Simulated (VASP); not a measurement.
## TiC: single point with PBE+D3(BJ)

Crystal: TiC.

```
Ti C
1.0
     0.00000    2.15000    2.15000
     2.15000    0.00000    2.15000
     2.15000    2.15000    0.00000
Ti C
1 1
Direct
  0.00000 0.00000 0.00000
  0.50000 0.50000 0.50000
```

| Item | Value |
| --- | --- |
| Program | VASP 6.6.1 |
| Task | single point |
| Functional | PBE |
| Dispersion | D3(BJ) |
| Potentials or basis | VASP PAW PBE potentials, release 64 (Ti_sv, C) |
| Cutoff | 600 eV |
| k mesh | 8 × 8 × 8 |
| Occupations | gaussian, width 0.1 eV |
| Spin | no spin polarisation |

```json
{"Pressure": "-1.5 GPa", "Band gap on the k mesh": "zero (bands 8 and 9 overlap by 1.11 eV)", "Dispersion energy per atom": "-0.456 eV"}
```

Levels at points of the mesh, in eV from the Fermi level:
| k point | band 5 | band 6 | band 7 | band 8 | band 9 | band 10 | band 11 | band 12 |
| --- | --- | --- | --- | --- | --- | --- | --- | --- |
| (0.00, 0.00, 0.00) | -12.46 | 0.74 | 0.74 | 0.74 | 1.75 | 1.75 | 1.75 | 1.80 |
| (0.50, 0.00, 0.00) | -8.87 | -5.90 | -2.92 | -2.92 | 3.04 | 3.04 | 4.26 | 8.38 |
| (0.50, 0.50, 0.00) | -10.16 | -3.40 | -1.64 | 0.03 | 0.03 | 2.83 | 3.66 | 3.66 |

It took 9 s on 1 thread of Intel Xeon 8481C (shared host), peak memory 0.15 GiB.
